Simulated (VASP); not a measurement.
# Si2C3 (Cmc2_1) in VASP: single point with PBE

Aim: the single point of Si2C3 with PBE.

Everything below comes from runs of VASP 6.6.1. Logs are shortened: lines on timing, memory, paths and dates and some standing lists are left out, and cuts for length are marked.

## Step 1: The cell of the first run

It takes space group Cmc2_1 (No. 36, orthorhombic). Conventional cell: a = 5.345 Å, b = 7.046 Å, c = 5.128 Å, α = 90.00°, β = 90.00°, γ = 90.00°. Si (site symmetry m) has 6 C at 1.98 to 2.85 Å and 4 Si at 2.57 to 2.72 Å within 2.9 Å. Si (site symmetry m) has 8 C at 1.92 to 2.70 Å and 2 Si at 2.64 to 2.72 Å within 2.8 Å. Within 2.1 Å of C (site symmetry 1) lie 1 C at 1.51 Å and 3 Si at 1.92 to 2.07 Å. C (site symmetry m) has 2 C at 1.51 Å and 2 Si at 1.92 to 1.95 Å within 2.0 Å.

The cell was generated, and may not be a known phase.

## Step 2: Single point, PBE

Input file INCAR:

```
PREC     = Accurate       # precision mode
ENCUT    = 600            # plane-wave cutoff, eV
EDIFF    = 1E-6           # SCF threshold, eV
ISMEAR   = 0              # smearing method
SIGMA    = 0.2            # smearing width, eV
LREAL    = F              # projectors in reciprocal space
LASPH    = T              # aspherical terms in the spheres
NELM     = 120            # most SCF steps
ALGO     = Normal         # electronic algorithm
ISIF     = 2              # what is computed and relaxed
LWAVE    = F              # write WAVECAR
LCHARG   = T              # write CHGCAR
GGA      = PE             # functional
LELF     = T              # ELF
LVHAR    = T            
NBANDS   = 31             # bands
GGA_COMPAT= F
```

Input file KPOINTS:

```
Automatic mesh
0
Gamma
  4 4 3
```

Input file POSCAR:

```
Si2C3
1.0
    2.6723718691     -3.5228083525      0.0000000000
    2.6723718691      3.5228083525      0.0000000000
    0.0000000000      0.0000000000      5.1284772007
Si C
4 6
Direct
    0.5141814368      0.4858185632      0.1617868024
    0.4858185632      0.5141814368      0.6617868024
    0.1677659647      0.8322340353      0.3597300223
    0.8322340353      0.1677659647      0.8597300223
    0.1315627259      0.3946103477      0.4120492323
    0.8684372741      0.6053896523      0.9120492323
    0.6053896523      0.8684372741      0.4120492323
    0.3946103477      0.1315627259      0.9120492323
    0.0854734997      0.9145265003      0.9969846807
    0.9145265003      0.0854734997      0.4969846807
```

Potentials or basis: VASP PAW PBE potentials, release 64 (Si, C).

Started as:

```sh
$ cat potpaw_PBE.64/Si/POTCAR potpaw_PBE.64/C/POTCAR > POTCAR
$ mpirun -np 1 vasp_std > vasp.out
```

OUTCAR:

```text
PREC = Accurate
   ENCUT = 600
   EDIFF = 1E-6
   ISMEAR = 0
   LREAL = F
   LASPH = T
   NELM = 120
   ISIF = 2
   GGA = PE

 ion  position               nearest neighbor table
   1  0.514  0.486  0.162-   6 1.98   8 1.98   7 2.07   5 2.07   2 2.57   2 2.57   3 2.64   4 2.72
                             3 3.06   3 3.06
   2  0.486  0.514  0.662-   5 1.98   7 1.98   6 2.07   8 2.07   1 2.57   1 2.57   4 2.64   3 2.72
                             4 3.06   4 3.06
   3  0.168  0.832  0.360-   5 1.92   7 1.92  10 1.92   9 1.95   5 2.55   7 2.55   1 2.64   2 2.72
                             1 3.06   1 3.06
   4  0.832  0.168  0.860-   6 1.92   8 1.92   9 1.92  10 1.95   8 2.55   6 2.55   2 2.64   1 2.72
                             2 3.06   2 3.06
   5  0.132  0.395  0.412-  10 1.51   3 1.92   2 1.98   1 2.07   3 2.55
   6  0.868  0.605  0.912-   9 1.51   4 1.92   1 1.98   2 2.07   4 2.55
   7  0.605  0.868  0.412-  10 1.51   3 1.92   2 1.98   1 2.07   3 2.55
   8  0.395  0.132  0.912-   9 1.51   4 1.92   1 1.98   2 2.07   4 2.55
   9  0.085  0.915  0.997-   6 1.51   8 1.51   4 1.92   3 1.95
  10  0.915  0.085  0.497-   5 1.51   7 1.51   3 1.92   4 1.95

  LATTYP: Found a base centered orthorhombic cell.
 ALAT       =     5.3447437382
 B/A-ratio  =     1.3182328377
 C/A-ratio  =     0.9595365937

  Lattice vectors:

 A1 = (   2.6723718691,  -3.5228083525,   0.0000000000)
 A2 = (   2.6723718691,   3.5228083525,   0.0000000000)
 A3 = (   0.0000000000,   0.0000000000,   5.1284772007)

Analysis of symmetry for initial positions (statically):
=====================================================================
 Subroutine PRICEL returns:
 Original cell was already a primitive cell.

 Routine SETGRP: Setting up the symmetry group for a
 base centered orthorhombic supercell.

 Subroutine GETGRP returns: Found  4 space group operations
 (whereof  2 operations were pure point group operations)
 out of a pool of  8 trial point group operations.

The static configuration has the point symmetry C_1h.
 The point group associated with its full space group is C_2v.

Analysis of symmetry for dynamics (positions and initial velocities):
=====================================================================
 Subroutine PRICEL returns:
 Original cell was already a primitive cell.

 Routine SETGRP: Setting up the symmetry group for a
 base centered orthorhombic supercell.

 Subroutine GETGRP returns: Found  4 space group operations
 (whereof  2 operations were pure point group operations)
 out of a pool of  8 trial point group operations.

The dynamic configuration has the point symmetry C_1h.
 The point group associated with its full space group is C_2v.

 Subroutine INISYM returns: Found  4 space group operations
 (whereof  2 operations are pure point group operations),
 and found     1 'primitive' translations

----------------------------------------------------------------------------------------

                                     Primitive cell

  volume of cell :      96.5616

  direct lattice vectors                    reciprocal lattice vectors
     2.672371869 -3.522808352  0.000000000     0.187099709 -0.141932217  0.000000000
     2.672371869  3.522808352  0.000000000     0.187099709  0.141932217  0.000000000
     0.000000000  0.000000000  5.128477201     0.000000000  0.000000000  0.194989655

  length of vectors
     4.421736095  4.421736095  5.128477201     0.234842619  0.234842619  0.194989655

  position of ions in fractional coordinates (direct lattice)
     0.514181437  0.485818563  0.161786802
     0.485818563  0.514181437  0.661786802
     0.167765965  0.832234035  0.359730022
     0.832234035  0.167765965  0.859730022
     0.131562726  0.394610348  0.412049232
     0.868437274  0.605389652  0.912049232
     0.605389652  0.868437274  0.412049232
     0.394610348  0.131562726  0.912049232
     0.085473500  0.914526500  0.996984681
     0.914526500  0.085473500  0.496984681

  ion indices of the primitive-cell ions
   primitive index   ion index
                 1           1
                 2           2
                 3           3
                 4           4
                 5           5
                 6           6
                 7           7
                 8           8
                 9           9
                10          10

----------------------------------------------------------------------------------------

 KPOINTS: Automatic mesh

Automatic generation of k-mesh.
 Grid dimensions read from file:
 generate k-points for:    4    4    3

 Generating k-lattice:

  Cartesian coordinates                     Fractional coordinates (reciprocal lattice)
     0.046774927 -0.035483054  0.000000000     0.250000000  0.000000000  0.000000000
     0.046774927  0.035483054  0.000000000     0.000000000  0.250000000  0.000000000
     0.000000000  0.000000000  0.064996552     0.000000000  0.000000000  0.333333333

  Length of vectors
     0.058710655  0.058710655  0.064996552

  Shift w.r.t. Gamma in fractional coordinates (k-lattice)
     0.000000000  0.000000000  0.000000000

 Subroutine IBZKPT returns following result:
 ===========================================

 Found     14 irreducible k-points:

 Following reciprocal coordinates:
            Coordinates               Weight
  0.000000  0.000000  0.000000      1.000000
  0.250000  0.000000  0.000000      4.000000
  0.500000  0.000000  0.000000      2.000000
  0.250000  0.250000  0.000000      2.000000
  0.500000  0.250000  0.000000      4.000000
 -0.250000  0.250000  0.000000      2.000000
  0.500000  0.500000  0.000000      1.000000
  0.000000  0.000000  0.333333      2.000000
  0.250000  0.000000  0.333333      8.000000
  0.500000  0.000000  0.333333      4.000000
  0.250000  0.250000  0.333333      4.000000
  0.500000  0.250000  0.333333      8.000000
 -0.250000  0.250000  0.333333      4.000000
  0.500000  0.500000  0.333333      2.000000
   k-points           NKPTS =     14   k-points in BZ     NKDIM =     14   number of bands    NBANDS=     31
   number of dos      NEDOS =    301   number of ions     NIONS =     10
   total plane-waves  NPLWV =  54432
   dimension x,y,z NGX =    36 NGY =   36 NGZ =   42
   dimension x,y,z NGXF=    72 NGYF=   72 NGZF=   84
   ions per type =               4   6
   NGX,Y,Z   is equivalent  to a cutoff of  13.54, 13.54, 13.61 a.u.
   NGXF,Y,Z  is equivalent  to a cutoff of  27.07, 27.07, 27.23 a.u.
 SYSTEM =  unknown system
   PREC   = accura    normal or accurate (medium, high low for compatibility)
   ISTART =      0    job   : 0-new  1-cont  2-samecut
   ICHARG =      2    charge: 1-file 2-atom 10-const
   ISPIN  =      1    spin polarized calculation?
   LNONCOLLINEAR =      F non collinear calculations
   LSORBIT =      F    spin-orbit coupling
   LASPH  =      T    aspherical Exc in radial PAW
   ENCUT  =  600.0 eV  44.10 Ry    6.64 a.u.   8.83  8.83 10.24*2*pi/ulx,y,z
   NELM   =    120;   NELMIN=  2; NELMDL= -5     # of ELM steps
   EDIFF  = 0.1E-05   stopping-criterion for ELM
   LREAL  =      F    real-space projection
   EDIFFG = 0.1E-04   stopping-criterion for IOM
   NSW    =      0    number of steps for IOM
   IBRION =     -1    ionic relax: 0-MD 1-quasi-New 2-CG
   NFREE  =      0    steps in history (QN), initial steepest desc. (CG)
   ISIF   =      2    stress and relaxation
   ISYM   =      2    0-nonsym 1-usesym 2-fastsym
   POTIM  = 0.5000    time-step for ionic-motion
   TEBEG  =    0.0;   TEEND  =   0.0 temperature during run
   PSTRESS=    0.0 pullay stress
   NELECT =      40.0000    total number of electrons
   NUPDOWN=      -1.0000    fix difference up-down
   EMIN   =  10.00;   EMAX   =-10.00  energy-range for DOS
   EFERMI =   0.00;   METHOD = LEGACY
   ISMEAR =     0;   SIGMA  =   0.20  broadening in eV -4-tet -1-fermi 0-gaus
   EFERMI_NEDOS =   21; number of points for ismear=-14 and -15
   IALGO  =     38    algorithm
   IMIX   =      4    mixing-type and parameters
     AMIX     =   0.40;   BMIX     =  1.00
     AMIX_MAG =   1.60;   BMIX_MAG =  1.00
  volume/ion in A,a.u.               =       9.66        65.16
  Fermi-wavevector in a.u.,A,eV,Ry     =   1.220375  2.306175 20.263370  1.489316
  Thomas-Fermi vector in A             =   2.355595
   LORBIT       =      0    0 simple, 1 ext, 2 COOP (PROOUT), +10 PAW based schemes
   GGA     = PE    functional components
   LHFCALC =     F    Hartree Fock is set to
   AEXX    =    0.0000 exact exchange contribution
   IVDW    =     0    specifies the selected vdW correction
   LEPSILON=     F    determine dielectric tensor
   LRPA    =     F    only Hartree local field effects (RPA)
 non-spin polarized calculation
 Gauss-broadening in eV      SIGMA  =   0.20
  energy-cutoff  :      600.00
  volume of cell :       96.56
 maximum number of plane-waves:      3249
   NGX = 17   NGY = 17   NGZ = 21

 number of electron      40.0000002 magnetization

 Free energy of the ion-electron system (eV)
  ---------------------------------------------------
  ext. energy  EPLUGINS =         0.00000000
  ---------------------------------------------------
  free energy    TOTEN  =       -68.41254486 eV

  energy without entropy =      -68.36303391  energy(sigma->0) =      -68.38778939

 E-fermi :   9.0033     XC(G=0): -11.6015

 val. band max:        8.9838974861   @ k =   0.2500   0.0000   0.3333
 cond. band min:       9.1862789643   @ k =   0.5000   0.5000   0.0000
 fundamental gap:      0.2023814783
 Fermi energy:         9.0032678136

 k-point     1 :       0.0000    0.0000    0.0000
  band No.  band energies     occupation
      1      -8.6540      2.00000
      2      -6.0310      2.00000
      3      -3.1383      2.00000
      4      -3.1067      2.00000
      5      -3.0081      2.00000
      6      -2.6468      2.00000
[... 23 lines left out ...]
     30      16.6814      0.00000
     31      16.9757      0.00000

 k-point     2 :       0.2500    0.0000    0.0000
  band No.  band energies     occupation
      1      -8.2709      2.00000
      2      -5.8189      2.00000
      3      -5.1937      2.00000
      4      -3.9580      2.00000
      5      -1.6792      2.00000
      6      -0.9729      2.00000
[... 23 lines left out ...]
     30      16.3043      0.00000
     31      16.4312      0.00000

 k-point     3 :       0.5000    0.0000    0.0000
  band No.  band energies     occupation
      1      -7.4301      2.00000
      2      -6.7072      2.00000
      3      -5.4098      2.00000
      4      -4.5694      2.00000
      5      -0.6656      2.00000
      6       0.0398      2.00000
[... 23 lines left out ...]
     30      16.4624      0.00000
     31      16.7801      0.00000

 k-point     4 :       0.2500    0.2500    0.0000
  band No.  band energies     occupation
      1      -7.6549      2.00000
      2      -6.0126      2.00000
      3      -5.6819      2.00000
      4      -4.8431      2.00000
      5      -0.7099      2.00000
      6       0.0100      2.00000
[... 295 lines left out ...]
     30      15.4298      0.00000
     31      16.1810      0.00000

 k-point    13 :      -0.2500    0.2500    0.3333
  band No.  band energies     occupation
      1      -7.7552      2.00000
      2      -6.7283      2.00000
      3      -3.7035      2.00000
      4      -3.5144      2.00000
      5      -2.8375      2.00000
      6      -2.7506      2.00000
[... 23 lines left out ...]
     30      15.3276      0.00000
     31      15.5521      0.00000

 k-point    14 :       0.5000    0.5000    0.3333
  band No.  band energies     occupation
      1      -7.0006      2.00000
      2      -6.5836      2.00000
      3      -4.1348      2.00000
      4      -3.8658      2.00000
      5      -3.3630      2.00000
      6      -2.9216      2.00000
[... 23 lines left out ...]
     30      15.1755      0.00000
     31      15.9497      0.00000

------------------------ aborting loop because EDIFF is reached ----------------------------------------

  FORCE on cell =-STRESS in cart. coord.  units (eV):
  Direction    XX          YY          ZZ          XY          YZ          ZX
  --------------------------------------------------------------------------------------
  -------------------------------------------------------------------------------------
  Total       -0.4137260     -0.3614957     -0.3749888      0.0000000      0.0000000      0.0000000
  in kB       -6.8646608     -5.9980402     -6.2219218      0.0000000      0.0000000      0.0000000
  external PRESSURE =      -6.3615409 kB  Pullay stress =       0.0000000 kB

 VOLUME and BASIS-vectors are now :
 -----------------------------------------------------------------------------
  energy-cutoff  :      600.00
  volume of cell :       96.56
      direct lattice vectors                 reciprocal lattice vectors
     2.672371869 -3.522808352  0.000000000     0.187099709 -0.141932217  0.000000000
     2.672371869  3.522808352  0.000000000     0.187099709  0.141932217  0.000000000
     0.000000000  0.000000000  5.128477201     0.000000000  0.000000000  0.194989655

 POSITION                                       TOTAL-FORCE (eV/Angst)
 -----------------------------------------------------------------------------------
      2.67237     -0.09992      0.82972         0.000000      0.009416      0.005939
      2.67237      0.09992      3.39396         0.000000     -0.009416      0.005939
      2.67237      2.34079      1.84487         0.000000     -0.071690      0.014491
      2.67237     -2.34079      4.40911         0.000000      0.071690      0.014491
      1.40613      0.92667      2.11319         0.047459      0.033546     -0.032213
      3.93861     -0.92667      4.67742        -0.047459     -0.033546     -0.032213
      3.93861      0.92667      2.11319        -0.047459      0.033546     -0.032213
      1.40613     -0.92667      4.67742         0.047459     -0.033546     -0.032213
      2.67237      2.92059      5.11301         0.000000     -0.057119      0.043996
      2.67237     -2.92059      2.54877         0.000000      0.057119      0.043996
 -----------------------------------------------------------------------------------
    total drift:                                0.000000      0.000000     -0.001046

  FREE ENERGIE OF THE ION-ELECTRON SYSTEM (eV)
  ---------------------------------------------------
  free  energy   TOTEN  =       -68.4125448604 eV

  energy  without entropy=      -68.3630339108  energy(sigma->0) =      -68.38778939
```

It took 42 s on 1 thread of Intel Xeon 8481C, shared host; peak memory 0.23 GiB.

Results:

* Free energy: -68.4125 eV
* Pressure: -0.6 GPa
* Largest force: 0.073 eV/Å
* Band gap on the k mesh: zero (bands 20 and 21 overlap by 2.43 eV)

Forces on the atoms (eV/Å):
```
Si   0.000  0.009  0.006
Si   0.000 -0.009  0.006
Si   0.000 -0.072  0.014
Si   0.000  0.072  0.014
C    0.047  0.034 -0.032
C   -0.047 -0.034 -0.032
C   -0.047  0.034 -0.032
C    0.047 -0.034 -0.032
C    0.000 -0.057  0.044
C    0.000  0.057  0.044
```

Stress tensor (GPa, compression positive):
```
-0.69  0.00  0.00
 0.00 -0.60  0.00
 0.00  0.00 -0.62
```

Levels at points of the mesh, in eV from the Fermi level:
```csv
k point,band 16,band 17,band 18,band 19,band 20,band 21,band 22,band 23,band 24,band 25
"(0.00, 0.00, 0.00)",-3.90,-3.74,-2.75,-2.34,-1.95,-1.85,-0.43,3.45,3.67,5.05
"(0.50, 0.00, 0.00)",-3.60,-1.17,-1.17,-0.68,0.58,0.66,2.26,2.97,3.44,3.84
"(0.50, 0.50, 0.00)",-2.48,-1.84,-0.77,-0.71,0.18,2.23,2.47,2.79,3.99,4.20
```

Caveat: the k points lie up to 0.41 Å⁻¹ apart, too coarse for converged energies and pressures of a metal.

The gap in the log of VASP goes by the Fermi energy; the results here count the filled bands.